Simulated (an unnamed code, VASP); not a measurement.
CsI: VASP beside the unnamed code

File POSCAR:

```
CsI
1.0
    0.0000000000      4.3711671782      4.3711671782
    4.3711671782      0.0000000000      4.3711671782
    4.3711671782      4.3711671782      0.0000000000
Cs I
1 1
Direct
    0.0000000000      0.0000000000      0.0000000000
    0.2500000000      0.2500000000      0.2500000000
```

Contents of INCAR.step1:

```
SYSTEM = CsI
PREC = Accurate
ENCUT = 400
EDIFF = 1E-5
ISMEAR = 0
SIGMA = 0.01
LREAL = .FALSE.
LASPH = .TRUE.
NELM = 120
ALGO = Normal
ISIF = 2
LWAVE = .TRUE.
NBANDS = 15
GGA = PE
GGA_COMPAT = .FALSE.
```

Contents of INCAR.step2:

```
SYSTEM = CsI
PREC = Accurate
ENCUT = 400
EDIFF = 1E-6
ISMEAR = 0
SIGMA = 0.01
LREAL = .FALSE.
LASPH = .TRUE.
NELM = 120
ALGO = Normal
ISIF = 2
LWAVE = .FALSE.
LCHARG = .TRUE.
GGA = PE
LHFCALC = .TRUE.
AEXX = 0.2
HFSCREEN = 0.5
PRECFOCK = Normal
LELF = .TRUE.
LVHAR = .TRUE.
NBANDS = 15
ISTART = 1
GGA_COMPAT = .FALSE.
```

File KPOINTS:

```
Automatic mesh
0
G
  2 2 2
  0 0 0
```

Input for the unnamed code:

```yaml
crystal:
  lattice:
    - [0.0, 4.3711671782, 4.3711671782]
    - [4.3711671782, 0.0, 4.3711671782]
    - [4.3711671782, 4.3711671782, 0.0]
  atoms:
    - { symbol: Cs, position: [0.0, 0.0, 0.0] }
    - { symbol: I, position: [0.25, 0.25, 0.25] }
kpoints:
  mp_grid: { grid: [2, 2, 2] }
hamiltonian:
  xc: { exchange: pbe, correlation: pbe, exx: { coeff: 0.2, omega: 0.5 } }
  pseudopotentials: { paw: { folder: soft_1 } }
scf:
  occupations: { method: fixed }
  n_extra_bands: 4
output:
  forces: true
  stress: true
  eigenvalues: true
```

Alike in both runs: task single point; functional PBE-based screened hybrid with 20 % exact exchange with a share of 0.2 of exact exchange and HFSCREEN = 0.5; k mesh 2 × 2 × 2; no spin polarisation.

```csv
,VASP,unnamed code
version,VASP 6.6.1,unnamed code
potentials or method,"VASP PAW PBE potentials, release 64 (Cs_sv, I)",plane waves
plane-wave cutoff (eV),400,420
occupations,"gaussian, width 0.01 eV",fixed
valence electrons in the cell,16,26
```

|  | VASP | unnamed code | unnamed code less VASP |
| --- | --- | --- | --- |
| gap on the k mesh at the Fermi level (eV) | 4.04 | 4.04 | +0.002 |
| pressure (GPa) | 0.0 | 0.0 | 0.00 |

VASP's potentials were made for PBE, not for PBE-based screened hybrid with 20 % exact exchange. VASP's potentials hold 16 valence electrons a cell and the unnamed code's 26, so a difference there can come from the potentials and not from the codes. The unnamed code's warnings: stress exchange threshold loose, stress scf threshold loose.

The k mesh is coarse, so the values compare programs but aren't converged. Neither program's run includes spin-orbit coupling.

Run times:

|  | VASP | unnamed code |
| --- | --- | --- |
| wall time | not given | 10 s |
| run on | 1 core | 4 threads |
| processor | Intel Xeon Platinum 8259CL (Skylake/Cascade Lake) | Arm Neoverse N1 |
| launch command | `mpirun -np 1 vasp_std > vasp.out` | `dft run input.yaml --threads 4 --pin off --max-ram 3686MiB --backend cpu --events-out ev --progress --plain --runs-dir out` |

Each run was timed once on a host shared with other jobs, which can slow it. A run may also have computed things that aren't shown. The unnamed code was a development build. These times show the scale of the cost.
